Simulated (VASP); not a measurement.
A run of VASP 6.6.1 is set up as follows.

POSCAR

```
FrI
1.0
    0.0000000000      3.9947282707      3.9947282707
    3.9947282707      0.0000000000      3.9947282707
    3.9947282707      3.9947282707      0.0000000000
Fr I
1 1
Direct
    0.5000000000      0.5000000000      0.5000000000
    0.0000000000      0.0000000000      0.0000000000
```

Contents of INCAR.step1:

```
SYSTEM = FrI
PREC = Accurate
ENCUT = 550
ISMEAR = 0
SIGMA = 0.05
LREAL = .False.
LASPH = .True.
NELM = 120
NBANDS = 15
GGA = PE
ALGO = Normal
EDIFF = 1E-5
LWAVE = .True.
LCHARG = .False.
GGA_COMPAT = .False.
```

Contents of INCAR.step2:

```
SYSTEM = FrI
PREC = Accurate
ENCUT = 550
EDIFF = 1E-6
ISMEAR = 0
SIGMA = 0.05
LREAL = .False.
LASPH = .True.
NELM = 120
ALGO = Normal
ISIF = 2
LWAVE = .False.
LCHARG = .True.
METAGGA = R2SCAN
LMIXTAU = .True.
LELF = .True.
LVHAR = .True.
NBANDS = 15
ISTART = 1
GGA_COMPAT = .False.
```

KPOINTS

```
Automatic mesh
0
Gamma
  6 6 6
  0 0 0
```

Potentials or basis: VASP PAW PBE potentials, release 64 (Fr_sv, I).

Launch:

```sh
$ cat potpaw_PBE.64/Fr_sv/POTCAR potpaw_PBE.64/I/POTCAR > POTCAR
$ cp INCAR.step1 INCAR
$ mpirun -np 1 vasp_std > vasp.out
$ cp INCAR.step2 INCAR
$ mpirun -np 1 vasp_std > vasp.out
```

Question: What does it give for the band gap on the k mesh?

Answer: 4.06 eV.

Question: Estimate the pressure.

Answer: -0.2 GPa.

Caveat: the PAW data sets were made with another functional, which shifts forces and pressure a little; spin-orbit coupling is left out, which moves the levels of the heavy elements.

Timing: the r2SCAN single point behind this (2 atoms in its input) took 2.9 min of wall time on one MPI rank of Intel Xeon 8259CL. The host was shared, so the time is rough.
